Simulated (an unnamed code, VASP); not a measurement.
MoS2: VASP beside the unnamed code

File INCAR:

```
SYSTEM = MoS2
PREC     = Accurate       ! precision mode
ENCUT    = 520            ! plane-wave cutoff, eV
EDIFF    = 1E-6           ! SCF threshold, eV
ISMEAR   = -1             ! smearing method
SIGMA    = 0.15           ! smearing width, eV
LREAL    = .FALSE.        ! projectors in reciprocal space
LASPH    = .TRUE.         ! aspherical terms in the spheres
NELM     = 80             ! most SCF steps
ALGO     = Normal         ! electronic algorithm
ISIF     = 2              ! what is computed and relaxed
LWAVE    = .FALSE.        ! write WAVECAR
LCHARG   = .FALSE.        ! write CHGCAR
GGA      = PS             ! functional
NBANDS   = 20             ! bands
```

The input KPOINTS:

```
regular mesh
0
G
  11 11 11
  0 0 0
```

File POSCAR:

```
MoS2
1.0
    1.5712795030      0.9071787909      6.0601510231
   -1.5712795030      0.9071787909      6.0601510231
    0.0000000000     -1.8143575818      6.0601510231
Mo S
1 2
Direct
    0.0000000000      0.0000000000      0.0000000000
    0.7500000000      0.7500000000      0.7500000000
    0.2500000000      0.2500000000      0.2500000000
```

Input for the unnamed code:

```yaml
crystal:
  lattice:
    - [1.5712795030274955, 0.9071787909156961, 6.060151023131269]
    - [-1.5712795030274955, 0.9071787909156961, 6.060151023131269]
    - [0.0, -1.8143575818313922, 6.060151023131269]
  atoms:
    - { symbol: Mo, position: [0.0, 0.0, 0.0] }
    - { symbol: S, position: [0.75, 0.75, 0.75] }
    - { symbol: S, position: [0.25, 0.25, 0.25] }
basis:
  ecutwfc: 420.0
kpoints:
  mp_grid:
    grid: [11, 11, 11]
hamiltonian:
  xc: pbesol
scf:
  occupations:
    method: fermi_dirac
    width: 0.15
output:
  stress: true
```

Alike in both runs: task single point; functional PBEsol; k mesh 11 × 11 × 11; occupations fermi-dirac, width 0.15 eV; no spin polarisation.

|  | VASP | unnamed code |
| --- | --- | --- |
| version | VASP 6.6.1 | unnamed code |
| potentials or method | VASP PAW PBE potentials, release 64 (Mo_sv, S), cutoff 520 eV | plane waves, PAW |
| valence electrons in the cell | 26 | 26 |

|  | VASP | unnamed code | unnamed code less VASP |
| --- | --- | --- | --- |
| pressure (GPa) | 7.6 | 7.6 | 0.00 |
| traceless stress, the component that is largest in VASP (GPa) | 3.74 | 3.72 | -0.019 |

VASP's potentials were made for PBE, not for PBEsol.

Cost of the runs:

|  | VASP | unnamed code |
| --- | --- | --- |
| wall time | not given | 6.3 s |
| run on | 1 core | 1 thread |
| processor | AMD EPYC 9R45 (Zen 5) | Arm Neoverse V1 |
| launch command | `mpirun -np 1 vasp_std > vasp.out` | not recorded |

Each time is that of a single run on a host shared with other jobs, which can slow it. A time includes anything else that the run computed. The unnamed code was a development build. These times show the scale of the cost.
